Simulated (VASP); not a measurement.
# Ni (Fm-3m) in VASP: further runs

The runs below take Ni through single point, with PBEsol.

Everything below comes from runs of VASP 6.6.1. Logs are shortened: lines on timing, memory, paths and dates and some standing lists are left out, and cuts for length are marked.

**1. The cell of the first run**

Symmetry: Fm-3m, No. 225, cubic system. The conventional cell has a = 3.463 Å, b = 3.463 Å, c = 3.463 Å, α = 90.00°, β = 90.00°, γ = 90.00°. Ni (site symmetry m-3m) has 12 Ni at 2.45 Å within 3.2 Å.

**2. Single point, PBEsol, collinear spin, ferromagnetic start**

The input, INCAR:

```
SYSTEM = Ni
PREC = Accurate
ENCUT = 600
EDIFF = 1E-6
ISMEAR = 0
SIGMA = 0.1
LREAL = .False.
LASPH = .True.
NELM = 200
ALGO = Normal
ISIF = 2
LWAVE = .False.
LCHARG = .True.
ISPIN = 2
MAGMOM = 0.73
LORBIT = 11
LMAXMIX = 4
GGA = PS
LELF = .True.
LVHAR = .True.
ISYM = 0
NBANDS = 15
GGA_COMPAT = .False.
```

The input, KPOINTS:

```
Automatic mesh
0
Gamma
  14 14 20
  0 0 0
```

The input, POSCAR:

```
Ni
1.0
    2.4488166067      0.0000000000      0.0000000000
    0.0000000000      2.4488166067      0.0000000000
    1.2244083033      1.2244083033      1.7315748285
Ni
1
Direct
    0.0000000000      0.0000000000      0.0000000000
```

Potentials or basis: VASP PAW PBE potentials, release 64 (Ni).

Run with:

```
> cat potpaw_PBE.64/Ni/POTCAR > POTCAR
> mpirun -np 1 vasp_std > vasp.out
```

OUTCAR:

```text
SYSTEM = Ni
   PREC = Accurate
   ENCUT = 600
   EDIFF = 1E-6
   ISMEAR = 0
   LREAL = .False.
   LASPH = .True.
   NELM = 200
   ISIF = 2
   ISPIN = 2
   LORBIT = 11
   GGA = PS
   ISYM = 0

 ion  position               nearest neighbor table
   1  0.000  0.000  0.000-

IMPORTANT INFORMATION: All symmetrisations will be switched off!
NOSYMM: (Re-)initialisation of all symmetry stuff for point group C_1.

----------------------------------------------------------------------------------------

                                     Primitive cell

  volume of cell :      10.3837

  direct lattice vectors                    reciprocal lattice vectors
     2.448816607  0.000000000  0.000000000     0.408360511  0.000000000 -0.288754486
     0.000000000  2.448816607  0.000000000     0.000000000  0.408360511 -0.288754486
     1.224408303  1.224408303  1.731574829     0.000000000  0.000000000  0.577508972

  length of vectors
     2.448816607  2.448816607  2.448816607     0.500137441  0.500137441  0.577508972

  position of ions in fractional coordinates (direct lattice)
     0.000000000  0.000000000  0.000000000

  ion indices of the primitive-cell ions
   primitive index   ion index
                 1           1

----------------------------------------------------------------------------------------

 KPOINTS: Automatic mesh

Automatic generation of k-mesh.
 Grid dimensions read from file:
 generate k-points for:   14   14   20

 Generating k-lattice:

  Cartesian coordinates                     Fractional coordinates (reciprocal lattice)
     0.029168608  0.000000000 -0.020625320     0.071428571  0.000000000  0.000000000
     0.000000000  0.029168608 -0.020625320     0.000000000  0.071428571  0.000000000
     0.000000000  0.000000000  0.028875449     0.000000000  0.000000000  0.050000000

  Length of vectors
     0.035724103  0.035724103  0.028875449

  Shift w.r.t. Gamma in fractional coordinates (k-lattice)
     0.000000000  0.000000000  0.000000000

 -----------------------------------------------------------------------------
|                                                                             |
|           W    W    AA    RRRRR   N    N  II  N    N   GGGG   !!!           |
|           W    W   A  A   R    R  NN   N  II  NN   N  G    G  !!!           |
|           W    W  A    A  R    R  N N  N  II  N N  N  G       !!!           |
|           W WW W  AAAAAA  RRRRR   N  N N  II  N  N N  G  GGG   !            |
|           WW  WW  A    A  R   R   N   NN  II  N   NN  G    G                |
|           W    W  A    A  R    R  N    N  II  N    N   GGGG   !!!           |
|                                                                             |
|     Your reciprocal lattice and k-lattice belong to different lattice       |
|     classes:                                                                |
|                                                                             |
[... 108 lines left out ...]
  energy without entropy =       -6.12967913  energy(sigma->0) =       -6.13413421

 E-fermi :   9.8621     XC(G=0): -13.7144

 val. band max:        9.8619347848   @ k =  -0.2143   0.0000   0.1500
 cond. band min:       9.8625316821   @ k =   0.0714   0.3571   0.0500
 fundamental gap:      0.0005968972
 Fermi energy:         9.8620543949

 spin component 1

 k-point     1 :       0.0000    0.0000    0.0000
  band No.  band energies     occupation
      1       0.4747      1.00000
      2       7.3288      1.00000
      3       7.3306      1.00000
      4       7.3334      1.00000
      5       8.5807      1.00000
      6       8.5818      1.00000
      7      33.9562      0.00000
      8      38.1636      0.00000
      9      38.1648      0.00000
     10      38.1649      0.00000
     11      41.2458      0.00000
     12      41.2465      0.00000
     13      41.2475      0.00000
     14      44.1546      0.00000
[... 403 lines left out ...]
      4       7.5811      1.00000
      5       8.3765      1.00000
      6       8.6795      1.00000
      7      29.1818      0.00000
      8      32.3419      0.00000
      9      36.8565      0.00000
     10      39.0581      0.00000
     11      40.3479      0.00000
     12      41.8886      0.00000
     13      44.3986      0.00000
     14      46.5732      0.00000
     15      48.6300      0.00000

 [... further k-points ...]

 Fermi energy:         9.8620543949

 spin component 2

 k-point     1 :       0.0000    0.0000    0.0000
  band No.  band energies     occupation
      1       0.4615      1.00000
      2       8.0194      1.00000
      3       8.0230      1.00000
      4       8.0244      1.00000
      5       9.1599      1.00000
      6       9.1644      1.00000
      7      33.8477      0.00000
      8      38.1576      0.00000
      9      38.1576      0.00000
     10      38.1591      0.00000
     11      41.3601      0.00000
     12      41.3624      0.00000
     13      41.3631      0.00000
     14      44.0663      0.00000
[... 403 lines left out ...]
      4       8.2763      1.00000
      5       8.9485      1.00000
      6       9.2823      1.00000
      7      29.2760      0.00000
      8      32.3817      0.00000
      9      36.8278      0.00000
     10      39.0890      0.00000
     11      40.3368      0.00000
     12      41.9455      0.00000
     13      44.5716      0.00000
     14      46.5474      0.00000
     15      48.8370      0.00000

 [... further k-points ...]

------------------------ aborting loop because EDIFF is reached ----------------------------------------

  FORCE on cell =-STRESS in cart. coord.  units (eV):
  Direction    XX          YY          ZZ          XY          YZ          ZX
  --------------------------------------------------------------------------------------
  -------------------------------------------------------------------------------------
  Total       -0.0262438     -0.0262438     -0.0156041     -0.0001483      0.0019815      0.0019815
  in kB       -4.0493367     -4.0493323     -2.4076545     -0.0228828      0.3057465      0.3057368
  external PRESSURE =      -3.5021079 kB  Pullay stress =       0.0000000 kB

 VOLUME and BASIS-vectors are now :
 -----------------------------------------------------------------------------
  energy-cutoff  :      600.00
  volume of cell :       10.38
      direct lattice vectors                 reciprocal lattice vectors
     2.448816607  0.000000000  0.000000000     0.408360511  0.000000000 -0.288754486
     0.000000000  2.448816607  0.000000000     0.000000000  0.408360511 -0.288754486
     1.224408303  1.224408303  1.731574829     0.000000000  0.000000000  0.577508972

 POSITION                                       TOTAL-FORCE (eV/Angst)
 -----------------------------------------------------------------------------------
      0.00000      0.00000      0.00000         0.000000     -0.000000     -0.000000
 -----------------------------------------------------------------------------------
    total drift:                                0.000000     -0.000000     -0.000000

  FREE ENERGIE OF THE ION-ELECTRON SYSTEM (eV)
  ---------------------------------------------------
  free  energy   TOTEN  =        -6.1385892929 eV

  energy  without entropy=       -6.1296791322  energy(sigma->0) =       -6.13413421

 total charge

# of ion       s       p       d       tot
------------------------------------------
    1        0.520   0.545   8.335   9.401

 magnetization (x)

# of ion       s       p       d       tot
------------------------------------------
    1       -0.007  -0.025   0.633   0.601
```

OSZICAR:

```text
N       E                     dE             d eps       ncg     rms          rms(c)
DAV:   1     0.349461385151E+02    0.34946E+02   -0.46516E+03125294   0.968E+02
DAV:   2    -0.577266760391E+01   -0.40719E+02   -0.37798E+02132939   0.176E+02
DAV:   3    -0.734446878984E+01   -0.15718E+01   -0.15569E+01144083   0.330E+01
DAV:   4    -0.735352217451E+01   -0.90534E-02   -0.90517E-02145206   0.241E+00
DAV:   5    -0.735361752280E+01   -0.95348E-04   -0.95347E-04147154   0.224E-01    0.111E+01
DAV:   6    -0.648283487630E+01    0.87078E+00   -0.14785E+01171835   0.431E+01    0.577E+00
DAV:   7    -0.615919828709E+01    0.32364E+00   -0.23540E+00153779   0.154E+01    0.198E+00
DAV:   8    -0.614195585536E+01    0.17242E-01   -0.24959E-02154167   0.106E+00    0.939E-01
DAV:   9    -0.613925921130E+01    0.26966E-02   -0.15906E-03198199   0.228E-01    0.274E-01
DAV:  10    -0.613860697417E+01    0.65224E-03   -0.55066E-04200734   0.121E-01    0.393E-02
DAV:  11    -0.613858810979E+01    0.18864E-04   -0.41381E-05179373   0.464E-02    0.267E-02
DAV:  12    -0.613858924504E+01   -0.11353E-05   -0.12272E-06115642   0.933E-03    0.105E-02
DAV:  13    -0.613858929290E+01   -0.47865E-07   -0.34109E-07 99437   0.580E-03
   1 F= -.61385893E+01 E0= -.61341342E+01  d E =-.891016E-02  mag=     0.5954
```

Run time: 11 min. Hardware: 1 thread of Intel Xeon 8259CL, shared host; peak memory 0.62 GiB.

What came out:

- Free energy: -6.1386 eV
- Pressure: -0.4 GPa
- Net moment: 0.60 μB per cell
- Site moments: Ni +0.60 μB
- Valence electrons inside the program's atomic spheres: Ni 9.40

Levels at points of the mesh, in eV from the Fermi level:
Spin up:
| k point | band 3 | band 4 | band 5 | band 6 | band 7 | band 8 |
| --- | --- | --- | --- | --- | --- | --- |
| (0.00, 0.00, 0.00) | -2.53 | -2.53 | -1.28 | -1.28 | 24.09 | 28.30 |
| (0.50, 0.00, 0.00) | -2.52 | -0.56 | -0.56 | -0.43 | 5.99 | 22.56 |
| (0.00, 0.50, 0.00) | -2.52 | -0.56 | -0.56 | -0.43 | 5.99 | 22.56 |
| (0.50, 0.50, 0.00) | -0.52 | -0.41 | -0.41 | 2.42 | 9.63 | 15.21 |
| (0.00, 0.00, 0.50) | -0.52 | -0.41 | -0.41 | 2.42 | 9.63 | 15.21 |
| (0.50, 0.00, 0.50) | -2.52 | -0.56 | -0.56 | -0.43 | 5.99 | 22.56 |
| (0.00, 0.50, 0.50) | -2.52 | -0.56 | -0.56 | -0.43 | 5.99 | 22.56 |
| (0.50, 0.50, 0.50) | -0.52 | -0.41 | -0.41 | 2.42 | 9.63 | 15.21 |
Spin down:
| k point | band 2 | band 3 | band 4 | band 5 | band 6 | band 7 | band 8 | band 9 |
| --- | --- | --- | --- | --- | --- | --- | --- | --- |
| (0.00, 0.00, 0.00) | -1.84 | -1.84 | -1.84 | -0.70 | -0.70 | 23.99 | 28.30 | 28.30 |
| (0.50, 0.00, 0.00) | -1.94 | -1.93 | -0.46 | 0.15 | 0.15 | 6.40 | 22.46 | 25.52 |
| (0.00, 0.50, 0.00) | -1.94 | -1.93 | -0.46 | 0.15 | 0.15 | 6.40 | 22.46 | 25.52 |
| (0.50, 0.50, 0.00) | -3.87 | 0.09 | 0.38 | 0.39 | 2.41 | 9.88 | 15.23 | 15.23 |
| (0.00, 0.00, 0.50) | -3.87 | 0.09 | 0.39 | 0.39 | 2.41 | 9.88 | 15.23 | 15.23 |
| (0.50, 0.00, 0.50) | -1.94 | -1.94 | -0.46 | 0.15 | 0.16 | 6.40 | 22.46 | 25.52 |
| (0.00, 0.50, 0.50) | -1.94 | -1.94 | -0.46 | 0.15 | 0.16 | 6.40 | 22.46 | 25.52 |
| (0.50, 0.50, 0.50) | -3.87 | 0.09 | 0.38 | 0.39 | 2.41 | 9.88 | 15.23 | 15.23 |

Caveat: the PAW data sets were made with another functional, which shifts forces and pressure a little.

(Part 1 of 2 ends here.)
